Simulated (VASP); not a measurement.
# Sn3O (Pm-3m) in VASP: further runs

The runs below take Sn3O through single point, with LDA.

Everything below comes from runs of VASP 6.6.1. Logs are shortened: lines on timing, memory, paths and dates and some standing lists are left out, and cuts for length are marked.

## Step 1: The cell of the first run

It takes space group Pm-3m (No. 221, cubic). The conventional cell has a = 4.375 Å, b = 4.375 Å, c = 4.375 Å, α = 90.00°, β = 90.00°, γ = 90.00°. O (site symmetry m-3m) has 12 Sn at 3.09 Å within 4.1 Å. Sn (site symmetry 4/mmm) has 4 O at 3.09 Å and 8 Sn at 3.09 Å within 4.1 Å.

## Step 2: Single point, LDA

Input file INCAR:

```
  ALGO = Normal
  EDIFF = 1E-6
  ENCUT = 600
  GGA = CA
  GGA_COMPAT = F
  ISIF = 2
  ISMEAR = 1
  LASPH = T
  LCHARG = F
  LREAL = F
  LWAVE = F
  NBANDS = 32
  NELM = 120
  PREC = Accurate
  SIGMA = 0.05
```

Input file KPOINTS:

```
k-points
0
Gamma
  6 6 6
```

Input file POSCAR:

```
Sn3O
1.0
    4.3746320248      0.0000000000      0.0000000000
    0.0000000000      4.3746320248      0.0000000000
    0.0000000000      0.0000000000      4.3746320248
O Sn
1 3
Direct
    0.0000000000      0.0000000000      0.0000000000
    0.0000000000      0.5000000000      0.5000000000
    0.5000000000      0.0000000000      0.5000000000
    0.5000000000      0.5000000000      0.0000000000
```

Potentials or basis: VASP PAW LDA potentials, release 64 (O, Sn_d).

Started as:

```sh
$ cat potpaw_LDA.64/O/POTCAR potpaw_LDA.64/Sn_d/POTCAR > POTCAR
$ mpirun -np 1 vasp_std > vasp.out
```

OUTCAR:

```text
EDIFF = 1E-6
   ENCUT = 600
   GGA = CA
   ISIF = 2
   ISMEAR = 1
   LASPH = T
   LREAL = F
   NELM = 120
   PREC = Accurate

 ion  position               nearest neighbor table
   1  0.000  0.000  0.000-
   2  0.000  0.500  0.500-   3 3.09   4 3.09   4 3.09   3 3.09   3 3.09   4 3.09   4 3.09   3 3.09

   3  0.500  0.000  0.500-   2 3.09   4 3.09   4 3.09   2 3.09   4 3.09   4 3.09   2 3.09   2 3.09

   4  0.500  0.500  0.000-   2 3.09   3 3.09   2 3.09   3 3.09   3 3.09   3 3.09   2 3.09   2 3.09

  LATTYP: Found a simple cubic cell.
 ALAT       =     4.3746320248

  Lattice vectors:

 A1 = (   4.3746320248,   0.0000000000,   0.0000000000)
 A2 = (   0.0000000000,   4.3746320248,   0.0000000000)
 A3 = (   0.0000000000,   0.0000000000,   4.3746320248)

Analysis of symmetry for initial positions (statically):
=====================================================================
 Subroutine PRICEL returns:
 Original cell was already a primitive cell.

 Routine SETGRP: Setting up the symmetry group for a
 simple cubic supercell.

 Subroutine GETGRP returns: Found 48 space group operations
 (whereof 48 operations were pure point group operations)
 out of a pool of 48 trial point group operations.

The static configuration has the point symmetry O_h .

Analysis of symmetry for dynamics (positions and initial velocities):
=====================================================================
 Subroutine PRICEL returns:
 Original cell was already a primitive cell.

 Routine SETGRP: Setting up the symmetry group for a
 simple cubic supercell.

 Subroutine GETGRP returns: Found 48 space group operations
 (whereof 48 operations were pure point group operations)
 out of a pool of 48 trial point group operations.

The dynamic configuration has the point symmetry O_h .

 Subroutine INISYM returns: Found 48 space group operations
 (whereof 48 operations are pure point group operations),
 and found     1 'primitive' translations

----------------------------------------------------------------------------------------

                                     Primitive cell

  volume of cell :      83.7191

  direct lattice vectors                    reciprocal lattice vectors
     4.374632025  0.000000000  0.000000000     0.228590655  0.000000000  0.000000000
     0.000000000  4.374632025  0.000000000     0.000000000  0.228590655  0.000000000
     0.000000000  0.000000000  4.374632025     0.000000000  0.000000000  0.228590655

  length of vectors
     4.374632025  4.374632025  4.374632025     0.228590655  0.228590655  0.228590655

  position of ions in fractional coordinates (direct lattice)
     0.000000000  0.000000000  0.000000000
     0.000000000  0.500000000  0.500000000
     0.500000000  0.000000000  0.500000000
     0.500000000  0.500000000  0.000000000

  ion indices of the primitive-cell ions
   primitive index   ion index
                 1           1
                 2           2
                 3           3
                 4           4

----------------------------------------------------------------------------------------

 KPOINTS: k-points

Automatic generation of k-mesh.
 Grid dimensions read from file:
 generate k-points for:    6    6    6

 Generating k-lattice:

  Cartesian coordinates                     Fractional coordinates (reciprocal lattice)
     0.038098443  0.000000000  0.000000000     0.166666667  0.000000000  0.000000000
     0.000000000  0.038098443  0.000000000     0.000000000  0.166666667  0.000000000
     0.000000000  0.000000000  0.038098443     0.000000000  0.000000000  0.166666667

  Length of vectors
     0.038098443  0.038098443  0.038098443

  Shift w.r.t. Gamma in fractional coordinates (k-lattice)
     0.000000000  0.000000000  0.000000000

 Subroutine IBZKPT returns following result:
 ===========================================

 Found     20 irreducible k-points:

 Following reciprocal coordinates:
            Coordinates               Weight
  0.000000  0.000000  0.000000      1.000000
  0.166667  0.000000  0.000000      6.000000
  0.333333  0.000000  0.000000      6.000000
  0.500000  0.000000  0.000000      3.000000
  0.166667  0.166667  0.000000     12.000000
  0.333333  0.166667  0.000000     24.000000
[... 12 lines left out ...]
  0.500000  0.500000  0.333333      6.000000
  0.500000  0.500000  0.500000      1.000000
   k-points           NKPTS =     20   k-points in BZ     NKDIM =     20   number of bands    NBANDS=     32
   number of dos      NEDOS =    301   number of ions     NIONS =      4
   total plane-waves  NPLWV =  46656
   dimension x,y,z NGX =    36 NGY =   36 NGZ =   36
   dimension x,y,z NGXF=    72 NGYF=   72 NGZF=   72
   ions per type =               1   3
   NGX,Y,Z   is equivalent  to a cutoff of  13.68, 13.68, 13.68 a.u.
   NGXF,Y,Z  is equivalent  to a cutoff of  27.36, 27.36, 27.36 a.u.
 SYSTEM =  unknown system
   PREC   = accura    normal or accurate (medium, high low for compatibility)
   ISTART =      0    job   : 0-new  1-cont  2-samecut
   ICHARG =      2    charge: 1-file 2-atom 10-const
   ISPIN  =      1    spin polarized calculation?
   LNONCOLLINEAR =      F non collinear calculations
   LSORBIT =      F    spin-orbit coupling
   LASPH  =      T    aspherical Exc in radial PAW
   ENCUT  =  600.0 eV  44.10 Ry    6.64 a.u.   8.74  8.74  8.74*2*pi/ulx,y,z
   NELM   =    120;   NELMIN=  2; NELMDL= -5     # of ELM steps
   EDIFF  = 0.1E-05   stopping-criterion for ELM
   LREAL  =      F    real-space projection
   EDIFFG = 0.1E-04   stopping-criterion for IOM
   NSW    =      0    number of steps for IOM
   IBRION =     -1    ionic relax: 0-MD 1-quasi-New 2-CG
   NFREE  =      0    steps in history (QN), initial steepest desc. (CG)
   ISIF   =      2    stress and relaxation
   ISYM   =      2    0-nonsym 1-usesym 2-fastsym
   POTIM  = 0.5000    time-step for ionic-motion
   TEBEG  =    0.0;   TEEND  =   0.0 temperature during run
   PSTRESS=    0.0 pullay stress
   NELECT =      48.0000    total number of electrons
   NUPDOWN=      -1.0000    fix difference up-down
   EMIN   =  10.00;   EMAX   =-10.00  energy-range for DOS
   EFERMI =   0.00;   METHOD = LEGACY
   ISMEAR =     1;   SIGMA  =   0.05  broadening in eV -4-tet -1-fermi 0-gaus
   EFERMI_NEDOS =   21; number of points for ismear=-14 and -15
   IALGO  =     38    algorithm
   IMIX   =      4    mixing-type and parameters
     AMIX     =   0.40;   BMIX     =  1.00
     AMIX_MAG =   1.60;   BMIX_MAG =  1.00
  volume/ion in A,a.u.               =      20.93       141.24
  Fermi-wavevector in a.u.,A,eV,Ry     =   1.360025  2.570076 25.166279  1.849669
  Thomas-Fermi vector in A             =   2.486723
   LORBIT       =      0    0 simple, 1 ext, 2 COOP (PROOUT), +10 PAW based schemes
   GGA     = CA    functional components
   LHFCALC =     F    Hartree Fock is set to
   AEXX    =    0.0000 exact exchange contribution
   IVDW    =     0    specifies the selected vdW correction
   LEPSILON=     F    determine dielectric tensor
   LRPA    =     F    only Hartree local field effects (RPA)
 non-spin polarized calculation
 Methfessel and Paxton  Order N= 1 SIGMA  =   0.05
  energy-cutoff  :      600.00
  volume of cell :       83.72
 maximum number of plane-waves:      2826
 NGX is ok and might be reduce to    36

 number of electron      47.9999990 magnetization

 Free energy of the ion-electron system (eV)
  ---------------------------------------------------
  ext. energy  EPLUGINS =         0.00000000
  ---------------------------------------------------
  free energy    TOTEN  =       -18.56137370 eV

  energy without entropy =      -18.56020110  energy(sigma->0) =      -18.56098283

 E-fermi :   8.0307     XC(G=0): -11.0540

 val. band max:        8.0096080601   @ k =   0.3333   0.3333   0.0000
 cond. band min:       8.0369853879   @ k =   0.5000   0.3333   0.0000
 fundamental gap:      0.0273773278
 Fermi energy:         8.0307306085

 k-point     1 :       0.0000    0.0000    0.0000
  band No.  band energies     occupation
      1     -13.8900      2.00000
      2     -13.8900      2.00000
      3     -13.8900      2.00000
      4     -13.8354      2.00000
      5     -13.7616      2.00000
      6     -13.7616      2.00000
[... 24 lines left out ...]
     31      15.2159      0.00000
     32      15.2159      0.00000

 k-point     2 :       0.1667    0.0000    0.0000
  band No.  band energies     occupation
      1     -13.8857      2.00000
      2     -13.8602      2.00000
      3     -13.8602      2.00000
      4     -13.8142      2.00000
      5     -13.7588      2.00000
      6     -13.7442      2.00000
[... 24 lines left out ...]
     31      14.4244      0.00000
     32      14.4244      0.00000

 k-point     3 :       0.3333    0.0000    0.0000
  band No.  band energies     occupation
      1     -13.8767      2.00000
      2     -13.7780      2.00000
      3     -13.7780      2.00000
      4     -13.7652      2.00000
      5     -13.7487      2.00000
      6     -13.7001      2.00000
[... 24 lines left out ...]
     31      13.8247      0.00000
     32      14.6846      0.00000

 k-point     4 :       0.5000    0.0000    0.0000
  band No.  band energies     occupation
      1     -13.8719      2.00000
      2     -13.7545      2.00000
      3     -13.7156      2.00000
      4     -13.6851      2.00000
      5     -13.6851      2.00000
      6     -13.6663      2.00000
[... 24 lines left out ...]
     31      13.5885      0.00000
     32      16.9252      0.00000

 k-point     5 :       0.1667    0.1667    0.0000
  band No.  band energies     occupation
      1     -13.8645      2.00000
      2     -13.8476      2.00000
      3     -13.8445      2.00000
      4     -13.7901      2.00000
      5     -13.7493      2.00000
      6     -13.7298      2.00000
[... 444 lines left out ...]
     31      15.5484      0.00000
     32      15.5484      0.00000

 k-point    18 :       0.5000    0.3333    0.3333
  band No.  band energies     occupation
      1     -13.7862      2.00000
      2     -13.7689      2.00000
      3     -13.7608      2.00000
      4     -13.7547      2.00000
      5     -13.7473      2.00000
      6     -13.7303      2.00000
[... 24 lines left out ...]
     31      15.3146      0.00000
     32      15.3800      0.00000

 k-point    19 :       0.5000    0.5000    0.3333
  band No.  band energies     occupation
      1     -13.7745      2.00000
      2     -13.7745      2.00000
      3     -13.7640      2.00000
      4     -13.7545      2.00000
      5     -13.7545      2.00000
      6     -13.7516      2.00000
[... 24 lines left out ...]
     31      15.5018      0.00000
     32      16.5222      0.00000

 k-point    20 :       0.5000    0.5000    0.5000
  band No.  band energies     occupation
      1     -13.7764      2.00000
      2     -13.7764      2.00000
      3     -13.7764      2.00000
      4     -13.7719      2.00000
      5     -13.7719      2.00000
      6     -13.7719      2.00000
[... 24 lines left out ...]
     31      16.6612      0.00000
     32      16.6612      0.00000

------------------------ aborting loop because EDIFF is reached ----------------------------------------

  FORCE on cell =-STRESS in cart. coord.  units (eV):
  Direction    XX          YY          ZZ          XY          YZ          ZX
  --------------------------------------------------------------------------------------
  -------------------------------------------------------------------------------------
  Total       -0.8588242     -0.8588242     -0.8588242      0.0000000     -0.0000000     -0.0000000
  in kB      -16.4357780    -16.4357780    -16.4357780      0.0000000     -0.0000000     -0.0000000
  external PRESSURE =     -16.4357780 kB  Pullay stress =       0.0000000 kB

 VOLUME and BASIS-vectors are now :
 -----------------------------------------------------------------------------
  energy-cutoff  :      600.00
  volume of cell :       83.72
      direct lattice vectors                 reciprocal lattice vectors
     4.374632025  0.000000000  0.000000000     0.228590655  0.000000000  0.000000000
     0.000000000  4.374632025  0.000000000     0.000000000  0.228590655  0.000000000
     0.000000000  0.000000000  4.374632025     0.000000000  0.000000000  0.228590655

 POSITION                                       TOTAL-FORCE (eV/Angst)
 -----------------------------------------------------------------------------------
      0.00000      0.00000      0.00000         0.000000      0.000000      0.000000
      0.00000      2.18732      2.18732         0.000000      0.000000      0.000000
      2.18732      0.00000      2.18732         0.000000      0.000000      0.000000
      2.18732      2.18732      0.00000         0.000000      0.000000      0.000000
 -----------------------------------------------------------------------------------
    total drift:                                0.000000      0.000000      0.000000

  FREE ENERGIE OF THE ION-ELECTRON SYSTEM (eV)
  ---------------------------------------------------
  free  energy   TOTEN  =       -18.5613736973 eV

  energy  without entropy=      -18.5602010996  energy(sigma->0) =      -18.56098283
```

It took 54 s on 1 thread of Intel Xeon 8481C, shared host; peak memory 0.2 GiB.

What came out:

```yaml
Free_energy: -18.5614 eV
Pressure: -1.6 GPa
Band_gap_on_the_k_mesh: zero (bands 24 and 25 overlap by 1.25 eV)
```

Levels at points of the mesh, in eV from the Fermi level:
| k point | band 22 | band 23 | band 24 | band 25 | band 26 | band 27 |
| --- | --- | --- | --- | --- | --- | --- |
| (0.00, 0.00, 0.00) | -4.04 | -0.80 | -0.80 | -0.80 | 3.43 | 3.43 |
| (0.50, 0.00, 0.00) | -1.96 | -1.78 | -1.78 | 0.74 | 1.91 | 1.91 |
| (0.50, 0.50, 0.00) | -1.75 | -1.75 | -0.07 | 0.26 | 0.92 | 0.92 |
| (0.50, 0.50, 0.50) | -4.82 | -4.82 | 0.32 | 0.32 | 0.32 | 6.11 |

Caveat: spin-orbit coupling is left out, which moves the levels of the heavy elements.

## Step 3: Single point, LDA

This run uses another cell than the first one, of 20.11 Å³/atom.

Input file INCAR:

```
PREC = Accurate
ENCUT = 600
EDIFF = 1E-6
ISMEAR = 1
SIGMA = 0.05
LREAL = F
LASPH = T
NELM = 120
ALGO = Normal
ISIF = 2
LWAVE = F
LCHARG = F
GGA = CA
NBANDS = 32
GGA_COMPAT = F
```

Input file KPOINTS:

```
regular mesh
0
Gamma
  6 6 6
```

Input file POSCAR:

```
Sn3O
1.0
    4.3166830555      0.0000000000      0.0000000000
    0.0000000000      4.3166830555      0.0000000000
    0.0000000000      0.0000000000      4.3166830555
O Sn
1 3
Direct
    0.0000000000      0.0000000000      0.0000000000
    0.0000000000      0.5000000000      0.5000000000
    0.5000000000      0.0000000000      0.5000000000
    0.5000000000      0.5000000000      0.0000000000
```

Potentials or basis: VASP PAW LDA potentials, release 64 (O, Sn_d).

Started as:

```sh
$ cat potpaw_LDA.64/O/POTCAR potpaw_LDA.64/Sn_d/POTCAR > POTCAR
$ mpirun -np 1 vasp_std > vasp.out
```

It took 38 s on 1 thread of Intel Xeon (Emerald Rapids), shared host; peak memory 0.2 GiB.

It converged, with:

| Item | Value |
| --- | --- |
| Free energy | -18.5641 eV |
| Pressure | 1.3 GPa |
| Band gap on the k mesh | zero (bands 24 and 25 overlap by 1.30 eV) |

Levels at points of the mesh, in eV from the Fermi level:
```tsv
k point	band 22	band 23	band 24	band 25	band 26	band 27
(0.00, 0.00, 0.00)	-4.02	-0.92	-0.92	-0.92	3.47	3.47
(0.50, 0.00, 0.00)	-2.14	-1.94	-1.94	0.64	1.92	1.92
(0.50, 0.50, 0.00)	-1.87	-1.87	-0.04	0.19	0.85	0.85
(0.50, 0.50, 0.50)	-5.13	-5.13	0.26	0.26	0.26	6.17
```

Caveat: spin-orbit coupling is left out, which moves the levels of the heavy elements.

## Step 4: Single point, LDA

This run uses another cell than the first one, of 20.52 Å³/atom.

Input file INCAR:

```
SYSTEM = Sn3O
ALGO     = Normal         ! electronic algorithm
EDIFF    = 1E-6           ! SCF threshold, eV
ENCUT    = 600            ! plane-wave cutoff, eV
GGA      = CA             ! functional
GGA_COMPAT= .FALSE.      
ISIF     = 2              ! what is computed and relaxed
ISMEAR   = 1              ! smearing method
LASPH    = .TRUE.         ! aspherical terms in the spheres
LCHARG   = .FALSE.        ! write CHGCAR
LREAL    = .FALSE.        ! projectors in reciprocal space
LWAVE    = .FALSE.        ! write WAVECAR
NBANDS   = 32             ! bands
NELM     = 120            ! most SCF steps
PREC     = Accurate       ! precision mode
SIGMA    = 0.05           ! smearing width, eV
```

Input file KPOINTS:

```
k-points
0
G
  6 6 6
  0 0 0
```

Input file POSCAR:

```
Sn3O
1.0
    4.3458507177      0.0000000000      0.0000000000
    0.0000000000      4.3458507177      0.0000000000
    0.0000000000      0.0000000000      4.3458507177
O Sn
1 3
Direct
    0.0000000000      0.0000000000      0.0000000000
    0.0000000000      0.5000000000      0.5000000000
    0.5000000000      0.0000000000      0.5000000000
    0.5000000000      0.5000000000      0.0000000000
```

Started as:

```sh
$ cat potpaw_LDA.64/O/POTCAR potpaw_LDA.64/Sn_d/POTCAR > POTCAR
$ mpirun -np 1 vasp_std > vasp.out
```

Run time: 42 s. Hardware: 1 thread of Intel Xeon 8481C, shared host; peak memory 0.2 GiB.

It converged, with:

```
Free energy            : -18.5704 eV
Pressure               : -0.3 GPa
Band gap on the k mesh : zero (bands 24 and 25 overlap by 1.27 eV)
```

Levels at points of the mesh, in eV from the Fermi level:
| k point | band 21 | band 22 | band 23 | band 24 | band 25 | band 26 | band 27 | band 28 |
| --- | --- | --- | --- | --- | --- | --- | --- | --- |
| (0.00, 0.00, 0.00) | -4.02 | -4.02 | -0.85 | -0.85 | -0.85 | 3.46 | 3.46 | 3.46 |
| (0.50, 0.00, 0.00) | -2.82 | -2.04 | -1.86 | -1.86 | 0.70 | 1.92 | 1.92 | 2.09 |
| (0.50, 0.50, 0.00) | -2.34 | -1.80 | -1.80 | -0.05 | 0.23 | 0.89 | 0.89 | 3.12 |
| (0.50, 0.50, 0.50) | -4.97 | -4.97 | -4.97 | 0.30 | 0.30 | 0.30 | 6.15 | 7.69 |

Caveat: spin-orbit coupling is left out, which moves the levels of the heavy elements.

## Step 5: Summary

```tsv
cell	gap on the mesh (eV)	pressure (GPa)
a = 4.375 Å, 4 atoms	none	-1.6
a = 4.317 Å, 4 atoms	none	1.3
a = 4.346 Å, 4 atoms	none	-0.3
```

Alike in all rows: task single point; level LDA; potentials or basis VASP PAW LDA potentials, release 64 (O, Sn_d); no spin polarisation; k mesh 6 × 6 × 6; cutoff (eV) 600; smearing methfessel-paxton 0.05 eV.

Caveats: spin-orbit coupling is left out, which moves the levels of the heavy elements.

Absolute energies hang on the potentials; compare differences alone.

The gap in the log of VASP goes by the Fermi energy; the results here count the filled bands.